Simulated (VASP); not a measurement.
# LaB6 (Pm-3m) in VASP: settings compared

The runs below take LaB6 through single point, with revPBE, PBE+U, r2SCAN+D3(BJ).

All numbers are computed with VASP 6.6.1; they aren't measurements. Logs are shortened: lines on timing, memory, paths and dates and some standing lists are left out, and cuts for length are marked.

### 1 The cell of the first run

It takes space group Pm-3m (No. 221, cubic). Conventional cell: a = 4.157 Å, b = 4.157 Å, c = 4.157 Å, α = 90.00°, β = 90.00°, γ = 90.00°. Within 4.2 Å of La (site symmetry m-3m) lie 24 B at 3.05 Å and 6 La at 4.16 Å. Within 2.2 Å of B (site symmetry 4mm) lie 5 B at 1.66 to 1.77 Å.

### 2 Single point, revPBE

INCAR reads:

```
SYSTEM = LaB6
PREC = Accurate
ENCUT = 500
EDIFF = 1E-6
ISMEAR = 0
SIGMA = 0.05
LREAL = .FALSE.
LASPH = .TRUE.
NELM = 200
ALGO = Normal
ISIF = 2
LWAVE = .FALSE.
LCHARG = .TRUE.
GGA = RE
LELF = .TRUE.
LVHAR = .TRUE.
NBANDS = 24
GGA_COMPAT = .FALSE.
LMAXMIX = 6
```

KPOINTS reads:

```
Automatic mesh
0
G
  6 6 6
  0 0 0
```

POSCAR reads:

```
LaB6
1.0
    4.1569950254      0.0000000000      0.0000000000
    0.0000000000      4.1569950254      0.0000000000
    0.0000000000      0.0000000000      4.1569950254
La B
1 6
Direct
    0.0000000000      0.0000000000      0.0000000000
    0.1997467300      0.5000000000      0.5000000000
    0.8002532700      0.5000000000      0.5000000000
    0.5000000000      0.5000000000      0.1997467300
    0.5000000000      0.5000000000      0.8002532700
    0.5000000000      0.1997467300      0.5000000000
    0.5000000000      0.8002532700      0.5000000000
```

Potentials or basis: VASP PAW PBE potentials, release 64 (La, B).

Started as:

```
$ cat potpaw_PBE.64/La/POTCAR potpaw_PBE.64/B/POTCAR > POTCAR
$ mpirun -np 1 vasp_std > vasp.out
```

OUTCAR:

```text
SYSTEM = LaB6
   PREC = Accurate
   ENCUT = 500
   EDIFF = 1E-6
   ISMEAR = 0
   LREAL = .FALSE.
   LASPH = .TRUE.
   NELM = 200
   ISIF = 2
   GGA = RE

 ion  position               nearest neighbor table
   1  0.000  0.000  0.000-
   2  0.200  0.500  0.500-   3 1.66   4 1.77   5 1.77   6 1.77   7 1.77
   3  0.800  0.500  0.500-   2 1.66   4 1.77   5 1.77   6 1.77   7 1.77
   4  0.500  0.500  0.200-   5 1.66   3 1.77   2 1.77   6 1.77   7 1.77
   5  0.500  0.500  0.800-   4 1.66   3 1.77   2 1.77   6 1.77   7 1.77
   6  0.500  0.200  0.500-   7 1.66   3 1.77   4 1.77   5 1.77   2 1.77
   7  0.500  0.800  0.500-   6 1.66   3 1.77   4 1.77   5 1.77   2 1.77

  LATTYP: Found a simple cubic cell.
 ALAT       =     4.1569950254

  Lattice vectors:

 A1 = (   4.1569950254,   0.0000000000,   0.0000000000)
 A2 = (   0.0000000000,   4.1569950254,   0.0000000000)
 A3 = (   0.0000000000,   0.0000000000,   4.1569950254)

Analysis of symmetry for initial positions (statically):
=====================================================================
 Subroutine PRICEL returns:
 Original cell was already a primitive cell.

 Routine SETGRP: Setting up the symmetry group for a
 simple cubic supercell.

 Subroutine GETGRP returns: Found 48 space group operations
 (whereof 48 operations were pure point group operations)
 out of a pool of 48 trial point group operations.

The static configuration has the point symmetry O_h .

Analysis of symmetry for dynamics (positions and initial velocities):
=====================================================================
 Subroutine PRICEL returns:
 Original cell was already a primitive cell.

 Routine SETGRP: Setting up the symmetry group for a
 simple cubic supercell.

 Subroutine GETGRP returns: Found 48 space group operations
 (whereof 48 operations were pure point group operations)
 out of a pool of 48 trial point group operations.

The dynamic configuration has the point symmetry O_h .

 Subroutine INISYM returns: Found 48 space group operations
 (whereof 48 operations are pure point group operations),
 and found     1 'primitive' translations

----------------------------------------------------------------------------------------

                                     Primitive cell

[... 95 lines left out ...]
   EDIFF  = 0.1E-05   stopping-criterion for ELM
   LREAL  =      F    real-space projection
   EDIFFG = 0.1E-04   stopping-criterion for IOM
   NSW    =      0    number of steps for IOM
   IBRION =     -1    ionic relax: 0-MD 1-quasi-New 2-CG
   NFREE  =      0    steps in history (QN), initial steepest desc. (CG)
   ISIF   =      2    stress and relaxation
   ISYM   =      2    0-nonsym 1-usesym 2-fastsym
   POTIM  = 0.5000    time-step for ionic-motion
   TEBEG  =    0.0;   TEEND  =   0.0 temperature during run
   PSTRESS=    0.0 pullay stress
   NELECT =      29.0000    total number of electrons
   NUPDOWN=      -1.0000    fix difference up-down
   EMIN   =  10.00;   EMAX   =-10.00  energy-range for DOS
   EFERMI =   0.00;   METHOD = LEGACY
   ISMEAR =     0;   SIGMA  =   0.05  broadening in eV -4-tet -1-fermi 0-gaus
   EFERMI_NEDOS =   21; number of points for ismear=-14 and -15
   IALGO  =     38    algorithm
   IMIX   =      4    mixing-type and parameters
     AMIX     =   0.40;   BMIX     =  1.00
     AMIX_MAG =   1.60;   BMIX_MAG =  1.00
  volume/ion in A,a.u.               =      10.26        69.25
  Fermi-wavevector in a.u.,A,eV,Ry     =   1.209933  2.286442 19.918084  1.463938
  Thomas-Fermi vector in A             =   2.345495
   LORBIT       =      0    0 simple, 1 ext, 2 COOP (PROOUT), +10 PAW based schemes
   GGA     = RE    functional components
   LHFCALC =     F    Hartree Fock is set to
   AEXX    =    0.0000 exact exchange contribution
   IVDW    =     0    specifies the selected vdW correction
   LEPSILON=     F    determine dielectric tensor
   LRPA    =     F    only Hartree local field effects (RPA)
 non-spin polarized calculation
 Gauss-broadening in eV      SIGMA  =   0.05
  energy-cutoff  :      500.00
  volume of cell :       71.84
 maximum number of plane-waves:      1856
   NGX = 15   NGY = 15   NGZ = 15

 number of electron      29.0000001 magnetization

 Free energy of the ion-electron system (eV)
  ---------------------------------------------------
  ext. energy  EPLUGINS =         0.00000000
  ---------------------------------------------------
  free energy    TOTEN  =       -47.29073853 eV

  energy without entropy =      -47.28891721  energy(sigma->0) =      -47.28982787

 E-fermi :   8.6662     XC(G=0): -11.2074

 val. band max:        8.6479807182   @ k =   0.5000   0.3333   0.0000
 cond. band min:       8.7229967197   @ k =   0.1667   0.1667   0.0000
 fundamental gap:      0.0750160015
 Fermi energy:         8.6662351514

 k-point     1 :       0.0000    0.0000    0.0000
  band No.  band energies     occupation
      1     -24.4554      2.00000
      2      -8.1874      2.00000
      3      -8.1874      2.00000
      4      -8.1874      2.00000
      5      -6.9335      2.00000
      6       0.7306      2.00000
[... 529 lines left out ...]
     23      13.0765      0.00000
     24      13.1102      0.00000

------------------------ aborting loop because EDIFF is reached ----------------------------------------

  FORCE on cell =-STRESS in cart. coord.  units (eV):
  Direction    XX          YY          ZZ          XY          YZ          ZX
  --------------------------------------------------------------------------------------
  -------------------------------------------------------------------------------------
  Total        0.9557070      0.9557070      0.9557070      0.0000000     -0.0000000     -0.0000000
  in kB       21.3155639     21.3155639     21.3155639      0.0000000     -0.0000000     -0.0000000
  external PRESSURE =      21.3155639 kB  Pullay stress =       0.0000000 kB

 VOLUME and BASIS-vectors are now :
 -----------------------------------------------------------------------------
  energy-cutoff  :      500.00
  volume of cell :       71.84
      direct lattice vectors                 reciprocal lattice vectors
     4.156995025  0.000000000  0.000000000     0.240558383  0.000000000  0.000000000
     0.000000000  4.156995025  0.000000000     0.000000000  0.240558383  0.000000000
     0.000000000  0.000000000  4.156995025     0.000000000  0.000000000  0.240558383

 POSITION                                       TOTAL-FORCE (eV/Angst)
 -----------------------------------------------------------------------------------
      0.00000      0.00000      0.00000         0.000000      0.000000     -0.000000
      0.83035      2.07850      2.07850        -0.088211      0.000000     -0.000000
      3.32665      2.07850      2.07850         0.088211     -0.000000     -0.000000
      2.07850      2.07850      0.83035         0.000000     -0.000000     -0.088211
      2.07850      2.07850      3.32665         0.000000      0.000000      0.088211
      2.07850      0.83035      2.07850         0.000000     -0.088211     -0.000000
      2.07850      3.32665      2.07850        -0.000000      0.088211     -0.000000
 -----------------------------------------------------------------------------------
    total drift:                                0.000000      0.000000     -0.000000

  FREE ENERGIE OF THE ION-ELECTRON SYSTEM (eV)
  ---------------------------------------------------
  free  energy   TOTEN  =       -47.2907385304 eV

  energy  without entropy=      -47.2889172148  energy(sigma->0) =      -47.28982787
```

stdout:

```text
POSCAR found type information on POSCAR LaB
 POSCAR found :  2 types and       7 ions
 scaLAPACK will be used
 -----------------------------------------------------------------------------
|                                                                             |
|                                                                             |
|     You enforced a specific xc type in the INCAR file but a different       |
|     I HOPE YOU KNOW WHAT YOU ARE DOING!                                     |
|                                                                             |
 -----------------------------------------------------------------------------

 LDA part: xc-table for (Slater+PW92), standard interpolation
 POSCAR, INCAR and KPOINTS ok, starting setup
 FFT: planning ... GRIDC
 FFT: planning ... GRID_SOFT
 FFT: planning ... GRID
 WAVECAR not read
 entering main loop
```

Run time: 39 s. Hardware: 1 thread of Intel Xeon 8481C, shared host; peak memory 0.2 GiB.

What came out:

```yaml
Free_energy: -47.2907 eV
Pressure: 2.1 GPa
Largest_force: 0.088 eV/Å
Band_gap_on_the_k_mesh: zero (an odd number of electrons rules out a gap without spin polarisation)
```

Forces in eV/Å, atoms in the order of the input:
```
La   0.000  0.000  0.000
B   -0.088  0.000  0.000
B    0.088  0.000  0.000
B    0.000  0.000 -0.088
B    0.000  0.000  0.088
B    0.000 -0.088  0.000
B    0.000  0.088  0.000
```

Caveat: the PAW data sets were made with another functional, which shifts forces and pressure a little; spin-orbit coupling is left out, which moves the levels of the heavy elements; an odd number of electrons without spin polarisation forces a metal; a magnetic or distorted state may lie lower.

(Part 1 of 2 ends here.)

The gap in the log of VASP goes by the Fermi energy; the results here count the filled bands.